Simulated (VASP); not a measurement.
# GaN (Cm) in VASP: further runs

The runs below take GaN through single point, with PBE.

All numbers are computed with VASP 6.6.1; they aren't measurements. Logs are shortened: lines on timing, memory, paths and dates and some standing lists are left out, and cuts for length are marked.

## 1. The cell of the first run

Symmetry: Cm, No. 8, monoclinic system. Conventional cell: a = 5.571 Å, b = 3.216 Å, c = 7.933 Å, α = 90.00°, β = 96.72°, γ = 90.00°. Within 2.6 Å of Ga (site symmetry m) lie 4 N at 1.97 Å. Within 2.6 Å of Ga (site symmetry m) lie 4 N at 1.97 Å. Within 2.6 Å of Ga (site symmetry m) lie 4 N at 1.97 to 2.18 Å. Within 2.6 Å of N (site symmetry m) lie 4 Ga at 1.97 to 2.18 Å. Within 2.6 Å of N (site symmetry m) lie 4 Ga at 1.97 Å. N (site symmetry m) has 4 Ga at 1.97 Å within 2.6 Å.

## 2. Single point, PBE

INCAR reads:

```
SYSTEM = GaN
  PREC = Accurate
  ENCUT = 520
  EDIFF = 1E-7
  ISMEAR = 0
  SIGMA = 0.05
  LREAL = .FALSE.
  LASPH = .TRUE.
  NELM = 80
  ALGO = Normal
  ISIF = 2
  LWAVE = .FALSE.
  LCHARG = .FALSE.
  GGA = PE
  NBANDS = 36
```

KPOINTS reads:

```
regular mesh
0
G
  10 10 4
  0 0 0
```

POSCAR reads:

```
GaN
1.0
    2.2742384928     -2.2742384928      0.0000000000
    2.2742384928      0.0000000000     -2.2742384928
    5.3067080990      4.1693614288      4.1693614288
Ga N
3 3
Direct
    0.8680236100     -0.1319763900      0.7917000000
    0.2569236100      0.2569236100      0.4583666667
    0.6458236100      0.6458236100      0.1250333333
    0.5207986100      0.5207986100      0.8750333333
    0.9096986100     -0.0903013900      0.5417000000
    0.2985986100      0.2985986100      0.2083666667
```

Potentials or basis: VASP PAW PBE potentials, release 64 (Ga_d, N).

Run with:

```
cat potpaw_PBE.64/Ga_d/POTCAR potpaw_PBE.64/N/POTCAR > POTCAR
mpirun -np 1 vasp_std > vasp.out
```

OUTCAR:

```text
SYSTEM = GaN
   PREC = Accurate
   ENCUT = 520
   EDIFF = 1E-7
   ISMEAR = 0
   LREAL = .FALSE.
   LASPH = .TRUE.
   NELM = 80
   ISIF = 2
   GGA = PE

 ion  position               nearest neighbor table
   1  0.868  0.868  0.792-   4 1.97   4 1.97   4 1.97   5 1.97   3 2.79
   2  0.257  0.257  0.458-   5 1.97   5 1.97   5 1.97   6 1.97
   3  0.646  0.646  0.125-   6 1.97   6 1.97   6 1.97   4 2.18   1 2.79
   4  0.521  0.521  0.875-   1 1.97   1 1.97   1 1.97   3 2.18
   5  0.910  0.910  0.542-   2 1.97   2 1.97   2 1.97   1 1.97
   6  0.299  0.299  0.208-   2 1.97   3 1.97   3 1.97   3 1.97

  LATTYP: Found a base centered monoclinic cell.
 ALAT       =     5.5707238608
 B/A-ratio  =     0.5773502692
 C/A-ratio  =     1.4240045260
 COS(beta)  =    -0.1170642347

  Lattice vectors:

 A1 = (  -2.2742384928,   2.2742384928,   0.0000000000)
 A2 = (  -2.2742384928,   0.0000000000,   2.2742384928)
 A3 = (   5.3067080990,   4.1693614288,   4.1693614288)

Analysis of symmetry for initial positions (statically):
=====================================================================
 Subroutine PRICEL returns:
 Original cell was already a primitive cell.

 Routine SETGRP: Setting up the symmetry group for a
 base centered monoclinic supercell.

 Subroutine GETGRP returns: Found  2 space group operations
 (whereof  2 operations were pure point group operations)
 out of a pool of  4 trial point group operations.

The static configuration has the point symmetry C_1h.

Analysis of symmetry for dynamics (positions and initial velocities):
=====================================================================
 Subroutine PRICEL returns:
 Original cell was already a primitive cell.

 Routine SETGRP: Setting up the symmetry group for a
 base centered monoclinic supercell.

 Subroutine GETGRP returns: Found  2 space group operations
 (whereof  2 operations were pure point group operations)
 out of a pool of  4 trial point group operations.

The dynamic configuration has the point symmetry C_1h.

 Subroutine INISYM returns: Found  2 space group operations
 (whereof  2 operations are pure point group operations),
 and found     1 'primitive' translations

----------------------------------------------------------------------------------------

                                     Primitive cell

  volume of cell :      70.5764

  direct lattice vectors                    reciprocal lattice vectors
     2.274238493 -2.274238493  0.000000000     0.134352664 -0.305354958  0.134352664
     2.274238493  0.000000000 -2.274238493     0.134352664  0.134352664 -0.305354958
     5.306708099  4.169361429  4.169361429     0.073284604  0.073284604  0.073284604

  length of vectors
     3.216258921  3.216258921  7.932735991     0.359642777  0.359642777  0.126932657

  position of ions in fractional coordinates (direct lattice)
     0.868023610  0.868023610  0.791700000
     0.256923610  0.256923610  0.458366667
     0.645823610  0.645823610  0.125033333
     0.520798610  0.520798610  0.875033333
     0.909698610  0.909698610  0.541700000
     0.298598610  0.298598610  0.208366667

  ion indices of the primitive-cell ions
   primitive index   ion index
                 1           1
                 2           2
                 3           3
                 4           4
                 5           5
                 6           6

----------------------------------------------------------------------------------------

 KPOINTS: regular mesh

Automatic generation of k-mesh.
 Grid dimensions read from file:
 generate k-points for:   10   10    4

 Generating k-lattice:

  Cartesian coordinates                     Fractional coordinates (reciprocal lattice)
     0.013435266 -0.030535496  0.013435266     0.100000000  0.000000000  0.000000000
     0.013435266  0.013435266 -0.030535496     0.000000000  0.100000000  0.000000000
     0.018321151  0.018321151  0.018321151     0.000000000  0.000000000  0.250000000

  Length of vectors
     0.035964278  0.035964278  0.031733164

  Shift w.r.t. Gamma in fractional coordinates (k-lattice)
     0.000000000  0.000000000  0.000000000

 Subroutine IBZKPT returns following result:
 ===========================================

 Found    117 irreducible k-points:

 Following reciprocal coordinates:
            Coordinates               Weight
  0.000000  0.000000  0.000000      1.000000
  0.100000  0.000000  0.000000      4.000000
  0.200000  0.000000  0.000000      4.000000
  0.300000  0.000000  0.000000      4.000000
  0.400000  0.000000  0.000000      4.000000
  0.500000  0.000000  0.000000      2.000000
[... 16 lines left out ...]
  0.300000  0.300000 -0.000000      2.000000
  0.400000  0.300000  0.000000      4.000000
 [... further k-points ...]
   k-points           NKPTS =    117   k-points in BZ     NKDIM =    117   number of bands    NBANDS=     36
   number of dos      NEDOS =    301   number of ions     NIONS =      6
   total plane-waves  NPLWV =  34560
   dimension x,y,z NGX =    24 NGY =   24 NGZ =   60
   dimension x,y,z NGXF=    48 NGYF=   48 NGZF=  120
   ions per type =               3   3
   NGX,Y,Z   is equivalent  to a cutoff of  12.41, 12.41, 12.57 a.u.
   NGXF,Y,Z  is equivalent  to a cutoff of  24.81, 24.81, 25.15 a.u.
 SYSTEM =  GaN
   PREC   = accura    normal or accurate (medium, high low for compatibility)
   ISTART =      0    job   : 0-new  1-cont  2-samecut
   ICHARG =      2    charge: 1-file 2-atom 10-const
   ISPIN  =      1    spin polarized calculation?
   LNONCOLLINEAR =      F non collinear calculations
   LSORBIT =      F    spin-orbit coupling
   LASPH  =      T    aspherical Exc in radial PAW
   ENCUT  =  520.0 eV  38.22 Ry    6.18 a.u.   5.98  5.98 14.75*2*pi/ulx,y,z
   NELM   =     80;   NELMIN=  2; NELMDL= -5     # of ELM steps
   EDIFF  = 0.1E-06   stopping-criterion for ELM
   LREAL  =      F    real-space projection
   EDIFFG = 0.1E-05   stopping-criterion for IOM
   NSW    =      0    number of steps for IOM
   IBRION =     -1    ionic relax: 0-MD 1-quasi-New 2-CG
   NFREE  =      0    steps in history (QN), initial steepest desc. (CG)
   ISIF   =      2    stress and relaxation
   ISYM   =      2    0-nonsym 1-usesym 2-fastsym
   POTIM  = 0.5000    time-step for ionic-motion
   TEBEG  =    0.0;   TEEND  =   0.0 temperature during run
   PSTRESS=    0.0 pullay stress
   NELECT =      54.0000    total number of electrons
   NUPDOWN=      -1.0000    fix difference up-down
   EMIN   =  10.00;   EMAX   =-10.00  energy-range for DOS
   EFERMI =   0.00;   METHOD = LEGACY
   ISMEAR =     0;   SIGMA  =   0.05  broadening in eV -4-tet -1-fermi 0-gaus
   EFERMI_NEDOS =   21; number of points for ismear=-14 and -15
   IALGO  =     38    algorithm
   IMIX   =      4    mixing-type and parameters
     AMIX     =   0.40;   BMIX     =  1.00
     AMIX_MAG =   1.60;   BMIX_MAG =  1.00
  volume/ion in A,a.u.               =      11.76        79.38
  Fermi-wavevector in a.u.,A,eV,Ry     =   1.497337  2.829557 30.504523  2.242019
  Thomas-Fermi vector in A             =   2.609238
   LORBIT       =      0    0 simple, 1 ext, 2 COOP (PROOUT), +10 PAW based schemes
   GGA     = PE    functional components
   LHFCALC =     F    Hartree Fock is set to
   AEXX    =    0.0000 exact exchange contribution
   IVDW    =     0    specifies the selected vdW correction
   LEPSILON=     F    determine dielectric tensor
   LRPA    =     F    only Hartree local field effects (RPA)
 non-spin polarized calculation
 Gauss-broadening in eV      SIGMA  =   0.05
  energy-cutoff  :      520.00
  volume of cell :       70.58
 maximum number of plane-waves:      1921
   NGX = 11   NGY = 11   NGZ = 29

 number of electron      53.9999977 magnetization

 Free energy of the ion-electron system (eV)
  ---------------------------------------------------
  ext. energy  EPLUGINS =         0.00000000
  ---------------------------------------------------
  free energy    TOTEN  =       -35.62428247 eV

  energy without entropy =      -35.62428247  energy(sigma->0) =      -35.62428247

 E-fermi :   5.6711     XC(G=0): -11.5517

 val. band max:        5.4210865994   @ k =   0.0000   0.0000   0.0000
 cond. band min:       6.2270829392   @ k =   0.0000   0.0000   0.0000
 fundamental gap:      0.8059963398
 Fermi energy:         5.6710951637

 k-point     1 :       0.0000    0.0000    0.0000
  band No.  band energies     occupation
      1     -10.7246      2.00000
      2     -10.0732      2.00000
      3      -9.7743      2.00000
      4      -8.7634      2.00000
      5      -8.7047      2.00000
      6      -8.6220      2.00000
[... 28 lines left out ...]
     35      15.3830      0.00000
     36      15.4197      0.00000

 k-point     2 :       0.1000    0.0000    0.0000
  band No.  band energies     occupation
      1     -10.6372      2.00000
      2     -10.0357      2.00000
      3      -9.7380      2.00000
      4      -8.7554      2.00000
      5      -8.6977      2.00000
      6      -8.6139      2.00000
[... 28 lines left out ...]
     35      15.1568      0.00000
     36      15.4831      0.00000

 k-point     3 :       0.2000    0.0000    0.0000
  band No.  band energies     occupation
      1     -10.4207      2.00000
      2      -9.9480      2.00000
      3      -9.6563      2.00000
      4      -8.7356      2.00000
      5      -8.6758      2.00000
      6      -8.6064      2.00000
[... 28 lines left out ...]
     35      15.0614      0.00000
     36      15.8211      0.00000
[... 742 lines left out ...]
 k-point    23 :       0.3000    0.3000   -0.0000
  band No.  band energies     occupation
      1     -10.1980      2.00000
      2      -9.8599      2.00000
      3      -9.5981      2.00000
      4      -8.6468      2.00000
      5      -8.6324      2.00000
      6      -8.5752      2.00000
[... 28 lines left out ...]
     35      15.1236      0.00000
     36      15.8396      0.00000

 k-point    24 :       0.4000    0.3000    0.0000
  band No.  band energies     occupation
      1     -10.1139      2.00000
      2      -9.8090      2.00000
      3      -9.5660      2.00000
      4      -8.6548      2.00000
      5      -8.6132      2.00000
      6      -8.5787      2.00000
[... 28 lines left out ...]
     35      14.9574      0.00000
     36      15.6213      0.00000

 [... further k-points ...]
[... 5 lines left out ...]
  --------------------------------------------------------------------------------------
  -------------------------------------------------------------------------------------
  Total       -4.3774049      1.8399822      1.8399822     -0.1903075      2.8951560     -0.1903085
  in kB      -99.3729166     41.7700442     41.7700442     -4.3202336     65.7238932     -4.3202572
  external PRESSURE =      -5.2776094 kB  Pullay stress =       0.0000000 kB

 VOLUME and BASIS-vectors are now :
 -----------------------------------------------------------------------------
  energy-cutoff  :      520.00
  volume of cell :       70.58
      direct lattice vectors                 reciprocal lattice vectors
     2.274238493 -2.274238493  0.000000000     0.134352664 -0.305354958  0.134352664
     2.274238493  0.000000000 -2.274238493     0.134352664  0.134352664 -0.305354958
     5.306708099  4.169361429  4.169361429     0.073284604  0.073284604  0.073284604

 POSITION                                       TOTAL-FORCE (eV/Angst)
 -----------------------------------------------------------------------------------
      8.14951      1.32679      1.32679         0.028874     -0.293528     -0.293528
      3.60103      1.32679      1.32679         0.069905      0.200024      0.200024
      3.60103     -0.94745     -0.94745        -1.044229      0.325621      0.325621
      7.01239      2.46391      2.46391         1.256622     -0.371190     -0.371190
      7.01239      0.18967      0.18967        -0.073620     -0.144502     -0.144502
      2.46391      0.18967      0.18967        -0.237553      0.283575      0.283575
 -----------------------------------------------------------------------------------
    total drift:                                0.000065      0.000206      0.000206

  FREE ENERGIE OF THE ION-ELECTRON SYSTEM (eV)
  ---------------------------------------------------
  free  energy   TOTEN  =       -35.6242824658 eV

  energy  without entropy=      -35.6242824658  energy(sigma->0) =      -35.62428247
```

It took 4.1 min on 1 thread of Intel Xeon Platinum 8488C (Sapphire Rapids), shared host; peak memory 0.33 GiB.

Results:

| Quantity | Value |
| --- | --- |
| Free energy | -35.6243 eV |
| Pressure | -0.5 GPa |
| Largest force | 1.362 eV/Å |
| Band gap on the k mesh | 0.81 eV, direct |

Forces on the atoms (eV/Å):
```
Ga   0.029 -0.294 -0.294
Ga   0.070  0.200  0.200
Ga  -1.044  0.326  0.326
N    1.257 -0.371 -0.371
N   -0.074 -0.145 -0.145
N   -0.238  0.284  0.284
```

Caveat: forces of over 1 eV/Å act on the atoms, so gaps and moduli don't describe the material at rest.

## 3. Single point, PBE

INCAR reads:

```
PREC = Accurate ; ENCUT = 520
EDIFF = 1E-6 ; ISMEAR = 0
SIGMA = 0.05 ; LREAL = False
LASPH = True ; NELM = 80
ALGO = Normal ; ISIF = 2
LWAVE = False ; LCHARG = True
GGA = PE ; LELF = True
LVHAR = True ; NBANDS = 36
```

KPOINTS reads:

```
Automatic mesh
0
Gamma
  10 10 4
```

POSCAR reads:

```
GaN
1.0
    2.2742384928     -2.2742384928      0.0000000000
    2.2742384928      0.0000000000     -2.2742384928
    6.8227154783      3.4113577391      3.4113577391
Ga N
3 3
Direct
    0.6041500000     -0.3958500000      0.7917000000
    0.1041500000      0.1041500000      0.4583666667
    0.6041500000      0.6041500000      0.1250333333
    0.2291500000      0.2291500000      0.8750333333
    0.7291500000     -0.2708500000      0.5417000000
    0.2291500000      0.2291500000      0.2083666667
```

Potentials or basis: VASP PAW PBE potentials, release 64 (Ga_d, N).

Run with:

```
cat potpaw_PBE.64/Ga_d/POTCAR potpaw_PBE.64/N/POTCAR > POTCAR
mpirun -np 1 vasp_std > vasp.out
```

Run time: 5.5 min. Hardware: 1 thread of Intel Xeon Platinum 8488C (Sapphire Rapids), shared host; peak memory 0.34 GiB.

Results (log left out):

| Quantity | Value |
| --- | --- |
| Free energy | -35.1577 eV |
| Pressure | -1.3 GPa |
| Largest force | 0.564 eV/Å |
| Band gap on the k mesh | 0.64 eV, direct |

Forces in eV/Å, atoms in the order of the input:
```
Ga  -0.563  0.017  0.017
Ga   0.319  0.202  0.202
Ga   0.002 -0.074 -0.074
N   -0.023  0.207  0.207
N   -0.184 -0.218 -0.218
N    0.450 -0.134 -0.134
```

Stress tensor (GPa, compression positive):
```
 6.20  2.62  2.62
 2.62 -5.01  3.55
 2.62  3.55 -5.01
```

Levels at points of the mesh, in eV from the valence-band top:
| k point | band 24 | band 25 | band 26 | band 27 | band 28 | band 29 | band 30 | band 31 |
| --- | --- | --- | --- | --- | --- | --- | --- | --- |
| (0.00, 0.00, 0.00) | -0.81 | -0.56 | -0.38 | 0.00 | 0.64 | 3.66 | 3.72 | 7.06 |
| (0.50, 0.00, 0.00) | -2.39 | -2.15 | -1.59 | -1.19 | 2.01 | 4.15 | 4.55 | 5.87 |
| (0.50, 0.50, 0.00) | -3.09 | -1.98 | -1.72 | -0.73 | 2.25 | 3.99 | 4.28 | 6.18 |
| (0.00, 0.00, 0.50) | -1.04 | -0.83 | -0.41 | -0.36 | 2.11 | 2.73 | 4.02 | 7.28 |
| (0.50, 0.00, 0.50) | -2.89 | -2.26 | -1.57 | -0.68 | 2.87 | 3.51 | 4.68 | 5.45 |
| (0.50, 0.50, 0.50) | -2.69 | -2.55 | -1.64 | -1.37 | 2.27 | 3.43 | 5.13 | 6.29 |

As with any semilocal functional, this PBE gap is likely too small.

## 4. Single point, PBE

INCAR reads:

```
SYSTEM = GaN
PREC = Accurate
ENCUT = 520
EDIFF = 1E-6
ISMEAR = 0
SIGMA = 0.05
LREAL = .False.
LASPH = .True.
NELM = 60
ALGO = Normal
ISIF = 2
LWAVE = .False.
LCHARG = .False.
GGA = PE
NBANDS = 36
```

KPOINTS reads:

```
Automatic mesh
0
Gamma
  10 10 4
  0 0 0
```

POSCAR reads:

```
GaN
1.0
    2.2742384928     -2.2742384928      0.0000000000
    2.2742384928      0.0000000000     -2.2742384928
    5.6855962319      3.9799173623      3.9799173623
Ga N
3 3
Direct
    0.8020750000     -0.1979250000      0.7917000000
    0.2187416667      0.2187416667      0.4583666667
    0.6354083333      0.6354083333      0.1250333333
    0.4479083333      0.4479083333      0.8750333333
    0.8645750000     -0.1354250000      0.5417000000
    0.2812416667      0.2812416667      0.2083666667
```

Potentials or basis: VASP PAW PBE potentials, release 64 (Ga_d, N).

Run with:

```
cat potpaw_PBE.64/Ga_d/POTCAR potpaw_PBE.64/N/POTCAR > POTCAR
mpirun -np 1 vasp_std > vasp.out
```

OUTCAR:

```text
SYSTEM = GaN
   PREC = Accurate
   ENCUT = 520
   EDIFF = 1E-6
   ISMEAR = 0
   LREAL = .False.
   LASPH = .True.
   NELM = 60
   ISIF = 2
   GGA = PE

 ion  position               nearest neighbor table
   1  0.802  0.802  0.792-   4 1.97   4 1.97   5 1.97   4 1.97   3 2.67
   2  0.219  0.219  0.458-   5 1.97   5 1.97   6 1.97   5 1.97
   3  0.635  0.635  0.125-   6 1.97   6 1.97   6 1.97   1 2.67
   4  0.448  0.448  0.875-   1 1.97   1 1.97   1 1.97
   5  0.865  0.865  0.542-   2 1.97   2 1.97   1 1.97   2 1.97
   6  0.281  0.281  0.208-   3 1.97   2 1.97   3 1.97   3 1.97

[... 1144 lines left out ...]
  -------------------------------------------------------------------------------------
  Total       -3.7545599      1.9459765      1.9459765      1.3278569      3.4495476      1.3278559
  in kB      -85.2335068     44.1762565     44.1762565     30.1441192     78.3093197     30.1440949
  external PRESSURE =       1.0396688 kB  Pullay stress =       0.0000000 kB

 VOLUME and BASIS-vectors are now :
 -----------------------------------------------------------------------------
  energy-cutoff  :      520.00
  volume of cell :       70.58
      direct lattice vectors                 reciprocal lattice vectors
     2.274238493 -2.274238493  0.000000000     0.128248056 -0.311459566  0.128248056
     2.274238493  0.000000000 -2.274238493     0.128248056  0.128248056 -0.311459566
     5.685596232  3.979917362  3.979917362     0.073284604  0.073284604  0.073284604

 POSITION                                       TOTAL-FORCE (eV/Angst)
 -----------------------------------------------------------------------------------
      8.14951      1.32679      1.32679        -0.165096     -0.477188     -0.477188
      3.60103      1.32679      1.32679         0.191219      0.314583      0.314583
      3.60103     -0.94745     -0.94745        -0.559007      0.465134      0.465134
      7.01239      2.46391      2.46391         0.763396     -0.537426     -0.537426
      7.01239      0.18967      0.18967        -0.164265     -0.212462     -0.212462
      2.46391      0.18967      0.18967        -0.066248      0.447360      0.447360
 -----------------------------------------------------------------------------------
    total drift:                                0.000102      0.000609      0.000609

  FREE ENERGIE OF THE ION-ELECTRON SYSTEM (eV)
  ---------------------------------------------------
  free  energy   TOTEN  =       -34.8601300290 eV

  energy  without entropy=      -34.8601300273  energy(sigma->0) =      -34.86013003
```

It took 4.6 min on 1 thread of Intel Xeon 6975P-C (Granite Rapids), shared host; peak memory 0.33 GiB.

What came out:

- Free energy: -34.8601 eV
- Pressure: 0.1 GPa
- Largest force: 1.077 eV/Å
- Band gap on the k mesh: 0.34 eV, direct

Forces in eV/Å, atoms in the order of the input:
```
Ga  -0.165 -0.477 -0.477
Ga   0.191  0.315  0.315
Ga  -0.559  0.465  0.465
N    0.763 -0.537 -0.537
N   -0.164 -0.212 -0.212
N   -0.066  0.447  0.447
```

Stress tensor (GPa, compression positive):
```
-8.52  3.01  3.01
 3.01  4.42  7.83
 3.01  7.83  4.42
```

Caveat: forces of over 1 eV/Å act on the atoms, so gaps and moduli don't describe the material at rest.

## 5. Overview

| cell | gap on the mesh (eV) | pressure (GPa) | largest force (eV/Å) |
| --- | --- | --- | --- |
| a = 3.216, b = 3.216, c = 7.933 Å, angles 84.2, 84.2, 60.0°, 6 atoms | 0.81 | -0.5 | 1.36 |
| a = 3.216, b = 3.216, c = 8.356 Å, angles 73.2, 73.2, 60.0°, 6 atoms | 0.64 | -1.3 | 0.56 |
| a = 3.216, b = 3.216, c = 8.000 Å, angles 81.3, 81.3, 60.0°, 6 atoms | 0.34 | 0.1 | 1.08 |

Alike in all rows: task single point; level PBE; potentials or basis VASP PAW PBE potentials, release 64 (Ga_d, N); no spin polarisation; k mesh 10 × 10 × 4; cutoff (eV) 520; smearing gaussian 0.05 eV.

Caveats: forces of over 1 eV/Å act on the atoms, so gaps and moduli don't describe the material at rest (some runs).

Absolute energies hang on the potentials; compare differences alone.
